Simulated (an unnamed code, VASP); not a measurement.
# Two plane-wave programs on Ga2O3

Contents of INCAR:

```
SYSTEM = Ga2O3
PREC = Accurate
ENCUT = 600
EDIFF = 1E-6
ISMEAR = 0
SIGMA = 0.05
LREAL = .False.
LASPH = .True.
NELM = 120
ALGO = Normal
ISIF = 2
LWAVE = .False.
LCHARG = .False.
GGA = PE
NBANDS = 55
GGA_COMPAT = .False.
KPAR = 4
```

File KPOINTS:

```
Automatic mesh
0
Gamma
  10 10 6
  0 0 0
```

The input POSCAR:

```
Ga2O3
1.0
    5.9160590369     -1.4646686970      0.0120670631
    5.9160590369      1.4646686970      0.0120670631
   -1.3325872907      0.0000000000      5.9930789036
Ga O
4 6
Direct
    0.0899134338      0.0899134338      0.7947233214
    0.9100865662      0.9100865662      0.2052766786
    0.6585007298      0.6585007298      0.3141978958
    0.3414992702      0.3414992702      0.6858021042
    0.1634883771      0.1634883771      0.1092060624
    0.8365116229      0.8365116229      0.8907939376
    0.1737013129      0.1737013129      0.5643594349
    0.8262986871      0.8262986871      0.4356405651
    0.4960195696      0.4960195696      0.2566813611
    0.5039804304      0.5039804304      0.7433186389
```

Input for the unnamed code:

```yaml
crystal:
  lattice:
    - [5.9160590369, -1.464668697, 0.0120670631]
    - [5.9160590369, 1.464668697, 0.0120670631]
    - [-1.3325872907, 0.0, 5.9930789036]
  atoms:
    - { symbol: Ga, position: [0.0899134338, 0.0899134338, 0.7947233214] }
    - { symbol: Ga, position: [0.9100865662, 0.9100865662, 0.2052766786] }
    - { symbol: Ga, position: [0.6585007298, 0.6585007298, 0.3141978958] }
    - { symbol: Ga, position: [0.3414992702, 0.3414992702, 0.6858021042] }
    - { symbol: O, position: [0.1634883771, 0.1634883771, 0.1092060624] }
    - { symbol: O, position: [0.8365116229, 0.8365116229, 0.8907939376] }
    - { symbol: O, position: [0.1737013129, 0.1737013129, 0.5643594349] }
    - { symbol: O, position: [0.8262986871, 0.8262986871, 0.4356405651] }
    - { symbol: O, position: [0.4960195696, 0.4960195696, 0.2566813611] }
    - { symbol: O, position: [0.5039804304, 0.5039804304, 0.7433186389] }
basis:
  ecutwfc: 420
kpoints:
  mp_grid: { grid: [10, 10, 6] }
hamiltonian:
  xc: pbe
scf:
  occupations: { method: gaussian, width: 0.05 }
output:
  forces: true
  stress: true
  eigenvalues: true
```

Change from the starting cell: strain -0.050 along x and y, +0.050 along z, atoms carried along.

Alike in both runs: task single point; functional PBE; k mesh 10 × 10 × 6; occupations gaussian, width 0.05 eV; no spin polarisation.

```csv
,VASP,unnamed code
version,VASP 6.6.1,unnamed code
potentials or method,"VASP PAW PBE potentials, release 64 (Ga_d, O)","scalar-relativistic, plane waves, PAW"
plane-wave cutoff (eV),600,420
valence electrons in the cell,88,88
```

VASP gave:

* gap on the k mesh at the Fermi level (eV): 2.22
* least direct gap on the mesh (eV): 2.36
* pressure (GPa): 13.0
* traceless stress, the component that is largest in VASP (GPa): -21.93
* rms of the force components (eV/Å): 0.688

Estimate the unnamed code's values.

gap on the k mesh at the Fermi level (eV): 2.24; least direct gap on the mesh (eV): 2.38; pressure (GPa): 12.7; traceless stress, the component that is largest in VASP (GPa): -22.03; rms of the force components (eV/Å): 0.694.

Atom by atom the forces differ by 0.015 eV/Å (rms over components). The functional is the same, so the differences come from potentials, cutoffs and numerics.

Cost of the runs:

|  | unnamed code | VASP |
| --- | --- | --- |
| wall time | 17 s | not given |
| run on | 2 threads | 4 cores (one MPI rank each) |
| processor | Intel Xeon Platinum 8488C (Sapphire Rapids) | Intel Xeon Platinum 8259CL (Skylake/Cascade Lake) |
| launch command | `dft run input.yaml --threads 2 --pin off --max-ram 5120MiB --backend cpu --events-out ev --progress --plain --runs-dir out` | `mpirun -np 4 vasp_std > vasp.out` |

Each time is that of a single run on a host shared with other jobs, which can slow it. A time includes anything else that the run computed. The unnamed code was a development build. These times show the scale of the cost.
